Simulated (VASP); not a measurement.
Input of a VASP 6.6.1 run:

File INCAR:

```
ALGO = Normal
EDIFF = 1E-7
ENCUT = 520
GGA = PE
ISIF = 2
ISMEAR = 0
LASPH = True
LCHARG = True
LELF = True
LREAL = False
LVHAR = True
LWAVE = False
NBANDS = 12
NELM = 80
PREC = Accurate
SIGMA = 0.15
```

Contents of KPOINTS:

```
k-points
0
Gamma
  20 20 20
```

Contents of POSCAR:

```
Ag
1.0
    0.0000000000      1.9409450000      1.9920225000
    1.9409450000      0.0000000000      1.9920225000
    1.9409450000      1.9409450000      0.0000000000
Ag
1
Direct
    0.0000000000      0.0000000000      0.0000000000
```

Potentials or basis: VASP PAW PBE potentials, release 64 (Ag).

Launch:

```bash
$ cat potpaw_PBE.64/Ag/POTCAR > POTCAR
$ mpirun -np 1 vasp_std > vasp.out
```

Problem. What does it give for the pressure?

Solution. 25.6 GPa.

Problem. Predict the band gap on the k mesh.

Solution. Zero (an odd number of electrons rules out a gap without spin polarisation).

Stress tensor (GPa, compression positive):
```
26.20  0.00  0.00
 0.00 26.20  0.00
 0.00  0.00 24.44
```

Caveat: the cell differs from its parent crystal (strain -0.050 along x and y, -0.025 along z); the cell stands under pressure.

The PBE single point behind this needed 91 s of wall time on one MPI rank of Intel Xeon Platinum 8375C (Ice Lake). The host was shared with other jobs, which can slow a run.
